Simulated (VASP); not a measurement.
# TiTe2 (P-3m1) in VASP: a series of runs

The runs below take TiTe2 through single point, relaxation of cell and atoms, with PBE+D3(BJ).

Everything below comes from runs of VASP 6.6.1. Logs are shortened: lines on timing, memory, paths and dates and some standing lists are left out, and cuts for length are marked.

**1. The cell of the first run**

It takes space group P-3m1 (No. 164, trigonal). The conventional cell has a = 3.697 Å, b = 3.697 Å, c = 6.389 Å, α = 90.00°, β = 90.00°, γ = 120.00°. Within 3.7 Å of Ti (site symmetry -3m) lie 6 Te at 2.75 Å and 6 Ti at 3.70 Å. Within 3.7 Å of Te (site symmetry 3m) lie 3 Ti at 2.75 Å and 9 Te at 3.62 to 3.70 Å.

**2. Single point, PBE+D3(BJ)**

Input file INCAR:

```
SYSTEM = TiTe2
PREC = Accurate
ENCUT = 520
EDIFF = 1E-6
ISMEAR = -1
SIGMA = 0.15
LREAL = .False.
LASPH = .True.
NELM = 60
ALGO = Normal
ISIF = 2
LWAVE = .False.
LCHARG = .False.
GGA = PE
IVDW = 12
NBANDS = 19
```

Input file KPOINTS:

```
regular mesh
0
Gamma
  15 15 8
  0 0 0
```

Input file POSCAR:

```
TiTe2
1.0
    3.6972484262      0.0000000000      0.0000000000
   -1.8486242131      3.2019110612      0.0000000000
    0.0000000000      0.0000000000      6.3889533755
Ti Te
1 2
Direct
    0.0000000000      0.0000000000      0.0000000000
    0.6666666667      0.3333333333      0.2711421903
    0.3333333333      0.6666666667      0.7288578097
```

Potentials or basis: VASP PAW PBE potentials, release 64 (Ti_sv, Te).

The run is started by

```
> cat potpaw_PBE.64/Ti_sv/POTCAR potpaw_PBE.64/Te/POTCAR > POTCAR
> mpirun -np 1 vasp_std > vasp.out
```

OUTCAR:

```text
SYSTEM = TiTe2
   PREC = Accurate
   ENCUT = 520
   EDIFF = 1E-6
   ISMEAR = -1
   LREAL = .False.
   LASPH = .True.
   NELM = 60
   ISIF = 2
   GGA = PE
   IVDW = 12
 IVDW          = 12

 ion  position               nearest neighbor table
   1  0.000  0.000  0.000-   2 2.75   3 2.75   2 2.75   3 2.75   2 2.75   3 2.75
   2  0.667  0.333  0.271-   1 2.75   1 2.75   1 2.75   3 3.62   3 3.62   3 3.62
   3  0.333  0.667  0.729-   1 2.75   1 2.75   1 2.75   2 3.62   2 3.62   2 3.62

  LATTYP: Found a hexagonal cell.
 ALAT       =     3.6972484262
 C/A-ratio  =     1.7280292366

  Lattice vectors:

 A1 = (   3.6972484262,   0.0000000000,   0.0000000000)
 A2 = (  -1.8486242131,   3.2019110612,   0.0000000000)
 A3 = (   0.0000000000,   0.0000000000,   6.3889533755)

Analysis of symmetry for initial positions (statically):
=====================================================================
 Subroutine PRICEL returns:
 Original cell was already a primitive cell.

 Routine SETGRP: Setting up the symmetry group for a
 hexagonal supercell.

 Subroutine GETGRP returns: Found 12 space group operations
 (whereof 12 operations were pure point group operations)
 out of a pool of 24 trial point group operations.

The static configuration has the point symmetry D_3d.

Analysis of symmetry for dynamics (positions and initial velocities):
=====================================================================
 Subroutine PRICEL returns:
 Original cell was already a primitive cell.

 Routine SETGRP: Setting up the symmetry group for a
 hexagonal supercell.

 Subroutine GETGRP returns: Found 12 space group operations
 (whereof 12 operations were pure point group operations)
 out of a pool of 24 trial point group operations.

The dynamic configuration has the point symmetry D_3d.

 Subroutine INISYM returns: Found 12 space group operations
 (whereof 12 operations are pure point group operations),
 and found     1 'primitive' translations

----------------------------------------------------------------------------------------

                                     Primitive cell

  volume of cell :      75.6341

  direct lattice vectors                    reciprocal lattice vectors
     3.697248426  0.000000000  0.000000000     0.270471411  0.156156742  0.000000000
    -1.848624213  3.201911061  0.000000000     0.000000000  0.312313484  0.000000000
     0.000000000  0.000000000  6.388953375     0.000000000  0.000000000  0.156520159

  length of vectors
     3.697248426  3.697248426  6.388953375     0.312313484  0.312313484  0.156520159

  position of ions in fractional coordinates (direct lattice)
     0.000000000  0.000000000  0.000000000
     0.666666667  0.333333333  0.271142190
     0.333333333  0.666666667  0.728857810

  ion indices of the primitive-cell ions
   primitive index   ion index
                 1           1
                 2           2
                 3           3

----------------------------------------------------------------------------------------

 KPOINTS: regular mesh

Automatic generation of k-mesh.
 Grid dimensions read from file:
 generate k-points for:   15   15    8

 Generating k-lattice:

  Cartesian coordinates                     Fractional coordinates (reciprocal lattice)
     0.018031427  0.010410449  0.000000000     0.066666667 -0.000000000  0.000000000
     0.000000000  0.020820899  0.000000000     0.000000000  0.066666667  0.000000000
     0.000000000  0.000000000  0.019565020     0.000000000  0.000000000  0.125000000

  Length of vectors
     0.020820899  0.020820899  0.019565020

  Shift w.r.t. Gamma in fractional coordinates (k-lattice)
     0.000000000  0.000000000  0.000000000

 Subroutine IBZKPT returns following result:
 ===========================================

 Found    192 irreducible k-points:

 Following reciprocal coordinates:
            Coordinates               Weight
  0.000000  0.000000  0.000000      1.000000
  0.066667  0.000000  0.000000      6.000000
  0.133333 -0.000000  0.000000      6.000000
  0.200000  0.000000  0.000000      6.000000
  0.266667 -0.000000  0.000000      6.000000
  0.333333  0.000000  0.000000      6.000000
[... 16 lines left out ...]
  0.333333  0.200000  0.000000     12.000000
  0.400000  0.200000  0.000000      6.000000
 [... further k-points ...]
   k-points           NKPTS =    192   k-points in BZ     NKDIM =    192   number of bands    NBANDS=     19
   number of dos      NEDOS =    301   number of ions     NIONS =      3
   total plane-waves  NPLWV =  37632
   dimension x,y,z NGX =    28 NGY =   28 NGZ =   48
   dimension x,y,z NGXF=    56 NGYF=   56 NGZF=   96
   ions per type =               1   2
   NGX,Y,Z   is equivalent  to a cutoff of  12.59, 12.59, 12.49 a.u.
   NGXF,Y,Z  is equivalent  to a cutoff of  25.18, 25.18, 24.98 a.u.
 SYSTEM =  TiTe2
   PREC   = accura    normal or accurate (medium, high low for compatibility)
   ISTART =      0    job   : 0-new  1-cont  2-samecut
   ICHARG =      2    charge: 1-file 2-atom 10-const
   ISPIN  =      1    spin polarized calculation?
   LNONCOLLINEAR =      F non collinear calculations
   LSORBIT =      F    spin-orbit coupling
   LASPH  =      T    aspherical Exc in radial PAW
   ENCUT  =  520.0 eV  38.22 Ry    6.18 a.u.   6.87  6.87 11.88*2*pi/ulx,y,z
   NELM   =     60;   NELMIN=  2; NELMDL= -5     # of ELM steps
   EDIFF  = 0.1E-05   stopping-criterion for ELM
   LREAL  =      F    real-space projection
   EDIFFG = 0.1E-04   stopping-criterion for IOM
   NSW    =      0    number of steps for IOM
   IBRION =     -1    ionic relax: 0-MD 1-quasi-New 2-CG
   NFREE  =      0    steps in history (QN), initial steepest desc. (CG)
   ISIF   =      2    stress and relaxation
   ISYM   =      2    0-nonsym 1-usesym 2-fastsym
   POTIM  = 0.5000    time-step for ionic-motion
   TEBEG  =    0.0;   TEEND  =   0.0 temperature during run
   PSTRESS=    0.0 pullay stress
   NELECT =      24.0000    total number of electrons
   NUPDOWN=      -1.0000    fix difference up-down
   EMIN   =  10.00;   EMAX   =-10.00  energy-range for DOS
   EFERMI =   0.00;   METHOD = LEGACY
   ISMEAR =    -1;   SIGMA  =   0.15  broadening in eV -4-tet -1-fermi 0-gaus
   EFERMI_NEDOS =   21; number of points for ismear=-14 and -15
   IALGO  =     38    algorithm
   IMIX   =      4    mixing-type and parameters
     AMIX     =   0.40;   BMIX     =  1.00
     AMIX_MAG =   1.60;   BMIX_MAG =  1.00
  volume/ion in A,a.u.               =      25.21       170.13
  Fermi-wavevector in a.u.,A,eV,Ry     =   1.116622  2.110109 16.964341  1.246844
  Thomas-Fermi vector in A             =   2.253237
   LORBIT       =      0    0 simple, 1 ext, 2 COOP (PROOUT), +10 PAW based schemes
   GGA     = PE    functional components
   LHFCALC =     F    Hartree Fock is set to
   AEXX    =    0.0000 exact exchange contribution
   IVDW    =    12    specifies the selected vdW correction
   LEPSILON=     F    determine dielectric tensor
   LRPA    =     F    only Hartree local field effects (RPA)
 non-spin polarized calculation
  energy-cutoff  :      520.00
  volume of cell :       75.63
 maximum number of plane-waves:      2056
   NGX = 13   NGY = 13   NGZ = 23

 number of electron      24.0000002 magnetization

 Free energy of the ion-electron system (eV)
  ---------------------------------------------------
  ext. energy  EPLUGINS =         0.00000000
  ---------------------------------------------------
  free energy    TOTEN  =       -16.20095412 eV

  energy without entropy =      -16.09002603  energy(sigma->0) =      -16.14549008

 E-fermi :   7.5647     XC(G=0): -10.1661

 val. band max:        7.5626392319   @ k =   0.1333  -0.0000   0.0000
 cond. band min:       7.5653939392   @ k =   0.0000   0.4667   0.1250
 fundamental gap:      0.0027547073
 Fermi energy:         7.5647083413

 k-point     1 :       0.0000    0.0000    0.0000
  band No.  band energies     occupation
      1     -49.7606      2.00000
      2     -26.0266      2.00000
      3     -26.0266      2.00000
      4     -25.9925      2.00000
      5      -5.1795      2.00000
      6      -3.4873      2.00000
[... 11 lines left out ...]
     18      12.8398      0.00000
     19      13.8973      0.00000

 k-point     2 :       0.0667    0.0000    0.0000
  band No.  band energies     occupation
      1     -49.7605      2.00000
      2     -26.0289      2.00000
      3     -26.0271      2.00000
      4     -25.9920      2.00000
      5      -5.1258      2.00000
      6      -3.4580      2.00000
[... 11 lines left out ...]
     18      13.2447      0.00000
     19      14.1685      0.00000

 k-point     3 :       0.1333   -0.0000    0.0000
  band No.  band energies     occupation
      1     -49.7600      2.00000
      2     -26.0355      2.00000
      3     -26.0286      2.00000
      4     -25.9904      2.00000
      5      -4.9669      2.00000
      6      -3.3736      2.00000
[... 11 lines left out ...]
     18      13.7869      0.00000
     19      14.6664      0.00000

 k-point     4 :       0.2000    0.0000    0.0000
  band No.  band energies     occupation
      1     -49.7592      2.00000
      2     -26.0451      2.00000
      3     -26.0309      2.00000
      4     -25.9881      2.00000
      5      -4.7111      2.00000
      6      -3.2455      2.00000
[... 407 lines left out ...]
     18      12.3501      0.00000
     19      15.0721      0.00000

 k-point    23 :       0.3333    0.2000    0.0000
  band No.  band energies     occupation
      1     -49.7564      2.00000
      2     -26.0723      2.00000
      3     -26.0492      2.00000
      4     -25.9794      2.00000
      5      -3.2207      2.00000
      6      -2.8104      2.00000
[... 11 lines left out ...]
     18      12.0258      0.00000
     19      15.0993      0.00000

 k-point    24 :       0.4000    0.2000    0.0000
  band No.  band energies     occupation
      1     -49.7562      2.00000
      2     -26.0734      2.00000
      3     -26.0505      2.00000
      4     -25.9789      2.00000
      5      -3.0512      2.00000
      6      -2.8524      2.00000
[... 11 lines left out ...]
     18      11.9311      0.00000
     19      15.1185      0.00000

 [... further k-points ...]

------------------------ aborting loop because EDIFF is reached ----------------------------------------

 Edisp (eV)   -1.56584

 E8    (eV) :    -0.7253

  FORCE on cell =-STRESS in cart. coord.  units (eV):
  Direction    XX          YY          ZZ          XY          YZ          ZX
  --------------------------------------------------------------------------------------
  -------------------------------------------------------------------------------------
  Total      -0.01267    -0.01267    -0.00813     0.00000    -0.00000     0.00000
  in kB      -0.26830    -0.26830    -0.17218     0.00000    -0.00000     0.00000
  external pressure =       -0.24 kB  Pullay stress =        0.00 kB

 VOLUME and BASIS-vectors are now :
 -----------------------------------------------------------------------------
  energy-cutoff  :      520.00
  volume of cell :       75.63
      direct lattice vectors                 reciprocal lattice vectors
     3.697248426  0.000000000  0.000000000     0.270471411  0.156156742  0.000000000
    -1.848624213  3.201911061  0.000000000     0.000000000  0.312313484  0.000000000
     0.000000000  0.000000000  6.388953375     0.000000000  0.000000000  0.156520159

 POSITION                                       TOTAL-FORCE (eV/Angst)
 -----------------------------------------------------------------------------------
      0.00000      0.00000      0.00000        -0.000000      0.000000      0.000000
      1.84862      1.06730      1.73231        -0.000000      0.000000      0.011991
     -0.00000      2.13461      4.65664         0.000000      0.000000     -0.011991
 -----------------------------------------------------------------------------------
    total drift:                                0.000000      0.000000     -0.000000

  FREE ENERGIE OF THE ION-ELECTRON SYSTEM (eV)
  ---------------------------------------------------
  free  energy   TOTEN  =       -17.7667906059 eV

  energy  without entropy=      -17.6558625188  energy(sigma->0) =      -17.71132656
```

Run time: 3 min. Hardware: 1 thread of AMD EPYC 9R45 (Zen 5), shared host; peak memory 0.37 GiB.

Results:

| Property | Result |
| --- | --- |
| Free energy | -17.7668 eV |
| Pressure | 0.0 GPa |
| Largest force | 0.012 eV/Å |
| Band gap on the k mesh | zero (bands 12 and 13 overlap by 0.81 eV) |
| Dispersion energy per atom | -0.522 eV |

Forces in eV/Å, atoms in the order of the input:
```
Ti   0.000  0.000  0.000
Te   0.000  0.000  0.012
Te   0.000  0.000 -0.012
```

Caveat: spin-orbit coupling is left out, which moves the levels of the heavy elements.

**3. Relaxation of cell and atoms, PBE+D3(BJ)**

Input file INCAR:

```
SYSTEM = TiTe2
ALGO = Normal ; EDIFF = 1E-6
EDIFFG = -0.001 ; ENCUT = 600
GGA = PE ; IBRION = 2
ISIF = 3 ; ISMEAR = -1
IVDW = 12 ; LASPH = .True.
LCHARG = .False. ; LREAL = .False.
LWAVE = .False. ; NELM = 80
NSW = 80 ; PREC = Accurate
SIGMA = 0.15
```

Input file KPOINTS:

```
k-points
0
Gamma
  15 15 8
  0 0 0
```

Input file POSCAR:

```
TiTe2
1.0
    3.6969231748      0.0000000000      0.0000000000
   -1.8484615874      3.2016293852      0.0000000000
    0.0000000000      0.0000000000      6.3839779850
Ti Te
1 2
Direct
    0.0000000000      0.0000000000      0.0000000000
    0.6666666667      0.3333333333      0.2710897895
    0.3333333333      0.6666666667      0.7289102105
```

Potentials or basis: VASP PAW PBE potentials, release 64 (Ti_sv, Te).

The run is started by

```
> cat potpaw_PBE.64/Ti_sv/POTCAR potpaw_PBE.64/Te/POTCAR > POTCAR
> mpirun -np 1 vasp_std > vasp.out
```

Run time: 21 min. Hardware: 1 thread of AMD EPYC 9R45 (Zen 5), shared host; peak memory 0.44 GiB.

The run converged. Its results:

```yaml
Free_energy: -17.7668 eV
Relaxed_volume: 25.18 Å³/atom
Relaxed_cell: a = 3.696 Å, b = 3.696 Å, c = 6.384 Å, α = 90.00°, β = 90.00°, γ = 120.00°
Space_group_after_relaxing_to_0.1_Å: P-3m1 (No. 164)
Energy_gained_by_relaxing: 0.0 meV/atom
Ionic_steps: 46
Pressure_after_relaxing: 0.0 GPa
Band_gap_on_the_k_mesh: zero (bands 12 and 13 overlap by 0.81 eV)
Dispersion_energy_per_atom: -0.523 eV
```

Final structure:
```yaml
crystal:
  lattice:
    - [3.69630, 0.00000, 0.00000]
    - [-1.84815, 3.20109, 0.00000]
    - [0.00000, 0.00000, 6.38352]
  atoms:
    - { symbol: Ti, position: [0.00000, 0.00000, 0.00000] }
    - { symbol: Te, position: [0.66667, 0.33333, 0.27154] }
    - { symbol: Te, position: [0.33333, 0.66667, 0.72846] }
```

Levels at points of the mesh, in eV from the Fermi level:
| k point | band 10 | band 11 | band 12 | band 13 | band 14 | band 15 |
| --- | --- | --- | --- | --- | --- | --- |
| (0.00, 0.00, 0.00) | 0.27 | 0.49 | 0.49 | 0.73 | 1.30 | 1.30 |
| (0.00, 0.00, 0.50) | -1.47 | 0.47 | 0.47 | 0.87 | 0.87 | 1.12 |

Caveat: spin-orbit coupling is left out, which moves the levels of the heavy elements.
